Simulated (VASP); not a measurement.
# Fe (P6_3/mmc) in VASP: further runs

Runs on Fe. Level: PBEsol. Tasks: single point.

All numbers are computed with VASP 6.6.1; they aren't measurements. Logs are shortened: lines on timing, memory, paths and dates and some standing lists are left out, and cuts for length are marked.

### Step 1. The cell of the first run

The structure is hexagonal, space group P6_3/mmc (No. 194). Conventional cell: a = 2.347 Å, b = 2.347 Å, c = 3.797 Å, α = 90.00°, β = 90.00°, γ = 120.00°. Fe (site symmetry -6m2) has 12 Fe at 2.33 to 2.35 Å within 3.1 Å.

This isn't the form of Fe at room conditions, which is bcc.

### Step 2. Single point, PBEsol

INCAR reads:

```
SYSTEM = Fe
PREC = Accurate
ENCUT = 520
EDIFF = 1E-6
ISMEAR = -1
SIGMA = 0.1
LREAL = .False.
LASPH = .True.
NELM = 60
ALGO = Normal
ISIF = 2
LWAVE = .False.
LCHARG = .False.
GGA = PS
NBANDS = 24
```

KPOINTS reads:

```
regular mesh
0
Gamma
  7 11 7
  0 0 0
```

POSCAR reads:

```
Fe
1.0
    0.0000000000      0.0000000000      3.7970000000
    2.3470000000      0.0000000000      0.0000000000
    0.0000000000      4.0651232454      0.0000000000
Fe
4
Direct
    0.2500000000      1.0000000000      0.3333333334
    0.2500000000      0.5000000000      0.8333333334
    0.7500000000      0.5000000000      0.1666666666
    0.7500000000      0.0000000000      0.6666666666
```

Potentials or basis: VASP PAW PBE potentials, release 64 (Fe).

Command:

```sh
$ cat potpaw_PBE.64/Fe/POTCAR > POTCAR
$ mpirun -np 1 vasp_std > vasp.out
```

OUTCAR:

```text
SYSTEM = Fe
   PREC = Accurate
   ENCUT = 520
   EDIFF = 1E-6
   ISMEAR = -1
   LREAL = .False.
   LASPH = .True.
   NELM = 60
   ISIF = 2
   GGA = PS

 ion  position               nearest neighbor table
   1  0.250  0.000  0.333-   4 2.33   4 2.33   3 2.33   3 2.33   3 2.33   3 2.33   2 2.35   2 2.35
                             2 2.35   2 2.35
   2  0.250  0.500  0.833-   3 2.33   3 2.33   4 2.33   4 2.33   4 2.33   4 2.33   1 2.35   1 2.35
                             1 2.35   1 2.35
   3  0.750  0.500  0.167-   2 2.33   2 2.33   1 2.33   1 2.33   1 2.33   1 2.33   4 2.35   4 2.35
                             4 2.35   4 2.35
   4  0.750  0.000  0.667-   1 2.33   1 2.33   2 2.33   2 2.33   2 2.33   2 2.33   3 2.35   3 2.35
                             3 2.35   3 2.35

  LATTYP: Found a simple orthorhombic cell.
 ALAT       =     2.3470000000
 B/A-ratio  =     1.6178099702
 C/A-ratio  =     1.7320508076

  Lattice vectors:

 A1 = (  -2.3470000000,   0.0000000000,   0.0000000000)
 A2 = (   0.0000000000,   0.0000000000,   3.7970000000)
 A3 = (   0.0000000000,   4.0651232454,   0.0000000000)

Analysis of symmetry for initial positions (statically):
=====================================================================
 Subroutine PRICEL returns following result:

  LATTYP: Found a hexagonal cell.
 ALAT       =     2.3470000000
 C/A-ratio  =     1.6178099702

  Lattice vectors:

 A1 = (  -2.3470000000,   0.0000000000,   0.0000000000)
 A2 = (   1.1735000000,  -2.0325616227,   0.0000000000)
 A3 = (   0.0000000000,   0.0000000000,   3.7970000000)

   2 primitive cells build up your supercell.

 Routine SETGRP: Setting up the symmetry group for a
 simple orthorhombic supercell.

 Subroutine GETGRP returns: Found  8 space group operations
 (whereof  4 operations were pure point group operations)
 out of a pool of  8 trial point group operations.

The static configuration has the point symmetry C_2h.
 The point group associated with its full space group is D_2h.

Analysis of symmetry for dynamics (positions and initial velocities):
=====================================================================
 Subroutine PRICEL returns following result:

  LATTYP: Found a hexagonal cell.
 ALAT       =     2.3470000000
 C/A-ratio  =     1.6178099702

  Lattice vectors:

 A1 = (  -2.3470000000,   0.0000000000,   0.0000000000)
 A2 = (   1.1735000000,  -2.0325616227,   0.0000000000)
 A3 = (   0.0000000000,   0.0000000000,   3.7970000000)

   2 primitive cells build up your supercell.

 Routine SETGRP: Setting up the symmetry group for a
 simple orthorhombic supercell.

 Subroutine GETGRP returns: Found  8 space group operations
 (whereof  4 operations were pure point group operations)
 out of a pool of  8 trial point group operations.

The dynamic configuration has the point symmetry C_2h.
 The point group associated with its full space group is D_2h.

 Subroutine INISYM returns: Found  8 space group operations
 (whereof  4 operations are pure point group operations),
 and found     2 'primitive' translations

----------------------------------------------------------------------------------------

                                     Primitive cell

  volume of cell :      18.1133

  direct lattice vectors                    reciprocal lattice vectors
    -2.347000000  0.000000000  0.000000000    -0.426075841 -0.245995002  0.000000000
     1.173500000 -2.032561623  0.000000000    -0.000000000 -0.491990004  0.000000000
     0.000000000  0.000000000  3.797000000     0.000000000  0.000000000  0.263365815

  length of vectors
     2.347000000  2.347000000  3.797000000     0.491990004  0.491990004  0.263365815

  position of ions in fractional coordinates (direct lattice)
     0.666666667  0.333333333  0.250000000
     0.333333333  0.666666667  0.750000000

  ion indices of the primitive-cell ions
   primitive index   ion index
                 1           1
                 2           4

----------------------------------------------------------------------------------------

 KPOINTS: regular mesh

Automatic generation of k-mesh.
 Grid dimensions read from file:
 generate k-points for:    7   11    7

 Generating k-lattice:

  Cartesian coordinates                     Fractional coordinates (reciprocal lattice)
     0.000000000  0.000000000  0.037623688     0.142857143  0.000000000  0.000000000
     0.038734167  0.000000000  0.000000000     0.000000000  0.090909091  0.000000000
     0.000000000  0.035142143  0.000000000     0.000000000  0.000000000  0.142857143

  Length of vectors
     0.037623688  0.038734167  0.035142143

  Shift w.r.t. Gamma in fractional coordinates (k-lattice)
     0.000000000  0.000000000  0.000000000

 Subroutine IBZKPT returns following result:
 ===========================================

 Found     96 irreducible k-points:

 Following reciprocal coordinates:
            Coordinates               Weight
  0.000000  0.000000  0.000000      1.000000
  0.142857  0.000000  0.000000      2.000000
  0.285714  0.000000  0.000000      2.000000
  0.428571  0.000000  0.000000      2.000000
  0.000000  0.090909  0.000000      2.000000
  0.142857  0.090909  0.000000      4.000000
[... 16 lines left out ...]
  0.285714  0.454545  0.000000      4.000000
  0.428571  0.454545  0.000000      4.000000
 [... further k-points ...]
   k-points           NKPTS =     96   k-points in BZ     NKDIM =     96   number of bands    NBANDS=     24
   number of dos      NEDOS =    301   number of ions     NIONS =      4
   total plane-waves  NPLWV =  15120
   dimension x,y,z NGX =    28 NGY =   18 NGZ =   30
   dimension x,y,z NGXF=    56 NGYF=   36 NGZF=   60
   ions per type =               4
   NGX,Y,Z   is equivalent  to a cutoff of  12.26, 12.75, 12.27 a.u.
   NGXF,Y,Z  is equivalent  to a cutoff of  24.52, 25.50, 24.54 a.u.
 SYSTEM =  Fe
   PREC   = accura    normal or accurate (medium, high low for compatibility)
   ISTART =      0    job   : 0-new  1-cont  2-samecut
   ICHARG =      2    charge: 1-file 2-atom 10-const
   ISPIN  =      1    spin polarized calculation?
   LNONCOLLINEAR =      F non collinear calculations
   LSORBIT =      F    spin-orbit coupling
   LASPH  =      T    aspherical Exc in radial PAW
   ENCUT  =  520.0 eV  38.22 Ry    6.18 a.u.   7.06  4.36  7.56*2*pi/ulx,y,z
   NELM   =     60;   NELMIN=  2; NELMDL= -5     # of ELM steps
   EDIFF  = 0.1E-05   stopping-criterion for ELM
   LREAL  =      F    real-space projection
   EDIFFG = 0.1E-04   stopping-criterion for IOM
   NSW    =      0    number of steps for IOM
   IBRION =     -1    ionic relax: 0-MD 1-quasi-New 2-CG
   NFREE  =      0    steps in history (QN), initial steepest desc. (CG)
   ISIF   =      2    stress and relaxation
   ISYM   =      2    0-nonsym 1-usesym 2-fastsym
   POTIM  = 0.5000    time-step for ionic-motion
   TEBEG  =    0.0;   TEEND  =   0.0 temperature during run
   PSTRESS=    0.0 pullay stress
   NELECT =      32.0000    total number of electrons
   NUPDOWN=      -1.0000    fix difference up-down
   EMIN   =  10.00;   EMAX   =-10.00  energy-range for DOS
   EFERMI =   0.00;   METHOD = LEGACY
   ISMEAR =    -1;   SIGMA  =   0.10  broadening in eV -4-tet -1-fermi 0-gaus
   EFERMI_NEDOS =   21; number of points for ismear=-14 and -15
   IALGO  =     38    algorithm
   IMIX   =      4    mixing-type and parameters
     AMIX     =   0.40;   BMIX     =  1.00
     AMIX_MAG =   1.60;   BMIX_MAG =  1.00
  volume/ion in A,a.u.               =       9.06        61.12
  Fermi-wavevector in a.u.,A,eV,Ry     =   1.570781  2.968346 33.570383  2.467354
  Thomas-Fermi vector in A             =   2.672463
   LORBIT       =      0    0 simple, 1 ext, 2 COOP (PROOUT), +10 PAW based schemes
   GGA     = PS    functional components
   LHFCALC =     F    Hartree Fock is set to
   AEXX    =    0.0000 exact exchange contribution
   IVDW    =     0    specifies the selected vdW correction
   LEPSILON=     F    determine dielectric tensor
   LRPA    =     F    only Hartree local field effects (RPA)
 non-spin polarized calculation
  energy-cutoff  :      520.00
  volume of cell :       36.23
 maximum number of plane-waves:       989
   NGX = 15   NGY =  9   NGZ = 15

 number of electron      31.9999987 magnetization

 Free energy of the ion-electron system (eV)
  ---------------------------------------------------
  ext. energy  EPLUGINS =         0.00000000
  ---------------------------------------------------
  free energy    TOTEN  =       -35.53648685 eV

  energy without entropy =      -35.39320634  energy(sigma->0) =      -35.46484659

 E-fermi :   8.1626     XC(G=0): -14.6569

 val. band max:        8.1614319191   @ k =   0.2857   0.0909   0.2857
 cond. band min:       8.1674819805   @ k =   0.2857   0.2727   0.0000
 fundamental gap:      0.0060500614
 Fermi energy:         8.1625701295

 k-point     1 :       0.0000    0.0000    0.0000
  band No.  band energies     occupation
      1      -1.4877      2.00000
      2       2.4513      2.00000
      3       2.8025      2.00000
      4       3.0911      2.00000
      5       3.2061      2.00000
      6       5.9527      2.00000
[... 16 lines left out ...]
     23      11.3229      0.00000
     24      13.7853      0.00000

 k-point     2 :       0.1429    0.0000    0.0000
  band No.  band energies     occupation
      1      -1.2441      2.00000
      2       2.4330      2.00000
      3       2.6167      2.00000
      4       2.8675      2.00000
      5       3.8654      2.00000
      6       5.0013      2.00000
[... 16 lines left out ...]
     23      11.0158      0.00000
     24      13.5430      0.00000

 k-point     3 :       0.2857    0.0000    0.0000
  band No.  band energies     occupation
      1      -0.5455      2.00000
      2       2.2466      2.00000
      3       2.3762      2.00000
      4       2.9418      2.00000
      5       4.2851      2.00000
      6       4.4483      2.00000
[... 16 lines left out ...]
     23      10.1656      0.00000
     24      12.8106      0.00000

 k-point     4 :       0.4286    0.0000    0.0000
  band No.  band energies     occupation
      1       0.4903      2.00000
      2       1.5756      2.00000
      3       2.4362      2.00000
      4       2.7240      2.00000
      5       4.2268      2.00000
      6       4.4851      2.00000
[... 16 lines left out ...]
     23      10.2878      0.00000
     24      11.6617      0.00000

 k-point     5 :       0.0000    0.0909    0.0000
  band No.  band energies     occupation
      1      -1.2298      2.00000
      2       2.6284      2.00000
      3       2.9843      2.00000
      4       3.2467      2.00000
      5       3.2622      2.00000
      6       5.7005      2.00000
[... 16 lines left out ...]
     23      11.6762      0.00000
     24      14.0527      0.00000

 k-point     6 :       0.1429    0.0909    0.0000
  band No.  band energies     occupation
      1      -0.9910      2.00000
      2       2.6202      2.00000
      3       2.7572      2.00000
      4       3.0552      2.00000
      5       3.9514      2.00000
      6       4.9456      2.00000
[... 16 lines left out ...]
     23      11.5132      0.00000
     24      13.8554      0.00000
[... 379 lines left out ...]
 k-point    21 :       0.0000    0.4545    0.0000
  band No.  band energies     occupation
      1       3.2073      2.00000
      2       3.4577      2.00000
      3       3.6689      2.00000
      4       3.8603      2.00000
      5       4.1377      2.00000
      6       4.1401      2.00000
[... 16 lines left out ...]
     23      17.5323      0.00000
     24      17.8825      0.00000

 k-point    22 :       0.1429    0.4545    0.0000
  band No.  band energies     occupation
      1       3.2019      2.00000
      2       3.4618      2.00000
      3       3.5854      2.00000
      4       3.8846      2.00000
      5       4.1928      2.00000
      6       4.2044      2.00000
[... 16 lines left out ...]
     23      16.1399      0.00000
     24      16.9608      0.00000

 k-point    23 :       0.2857    0.4545    0.0000
  band No.  band energies     occupation
      1       3.2008      2.00000
      2       3.4649      2.00000
      3       3.4930      2.00000
      4       3.7890      2.00000
      5       4.3260      2.00000
      6       4.4126      2.00000
[... 16 lines left out ...]
     23      13.9582      0.00000
     24      15.5936      0.00000

 k-point    24 :       0.4286    0.4545    0.0000
  band No.  band energies     occupation
      1       3.2475      2.00000
      2       3.3475      2.00000
      3       3.5547      2.00000
      4       3.6483      2.00000
      5       4.6731      2.00000
      6       4.8016      2.00000
[... 16 lines left out ...]
     23      13.2821      0.00000
     24      14.2407      0.00000

 [... further k-points ...]

------------------------ aborting loop because EDIFF is reached ----------------------------------------

  FORCE on cell =-STRESS in cart. coord.  units (eV):
  Direction    XX          YY          ZZ          XY          YZ          ZX
  --------------------------------------------------------------------------------------
  -------------------------------------------------------------------------------------
  Total        7.9770972      7.9580492      5.0550102      0.0000000     -0.0000000      0.0000000
  in kB      352.7995812    351.9571555    223.5657223      0.0000000     -0.0000000      0.0000000
  external PRESSURE =     309.4408196 kB  Pullay stress =       0.0000000 kB

 VOLUME and BASIS-vectors are now :
 -----------------------------------------------------------------------------
  energy-cutoff  :      520.00
  volume of cell :       36.23
      direct lattice vectors                 reciprocal lattice vectors
     0.000000000  0.000000000  3.797000000     0.000000000  0.000000000  0.263365815
     2.347000000  0.000000000  0.000000000     0.426075841  0.000000000  0.000000000
     0.000000000  4.065123245  0.000000000     0.000000000  0.245995002  0.000000000

 POSITION                                       TOTAL-FORCE (eV/Angst)
 -----------------------------------------------------------------------------------
      0.00000      1.35504      0.94925         0.000000      0.011730     -0.000000
      1.17350      3.38760      0.94925        -0.000000      0.011730      0.000000
      1.17350      0.67752      2.84775         0.000000     -0.011730      0.000000
      0.00000      2.71008      2.84775         0.000000     -0.011730      0.000000
 -----------------------------------------------------------------------------------
    total drift:                               -0.000000      0.000000      0.000000

  FREE ENERGIE OF THE ION-ELECTRON SYSTEM (eV)
  ---------------------------------------------------
  free  energy   TOTEN  =       -35.5364868456 eV

  energy  without entropy=      -35.3932063367  energy(sigma->0) =      -35.46484659
```

It took 26 s on 1 thread of Intel Xeon 6975P-C (Granite Rapids), shared host; peak memory 0.18 GiB.

Results:

| Quantity | Value |
| --- | --- |
| Free energy | -35.5365 eV |
| Pressure | 30.9 GPa |
| Largest force | 0.012 eV/Å |
| Band gap on the k mesh | zero (bands 16 and 17 overlap by 2.07 eV) |

Forces in eV/Å, atoms in the order of the input:
```
Fe   0.000  0.012  0.000
Fe   0.000  0.012  0.000
Fe   0.000 -0.012  0.000
Fe   0.000 -0.012  0.000
```

Caveat: the cell stands under pressure; the PAW data sets were made with another functional, which shifts forces and pressure a little; the run has no spin polarisation. Spin polarisation is off, so any magnetic state and its effect on volume and gap are missing.

[end of part 1 of 2]
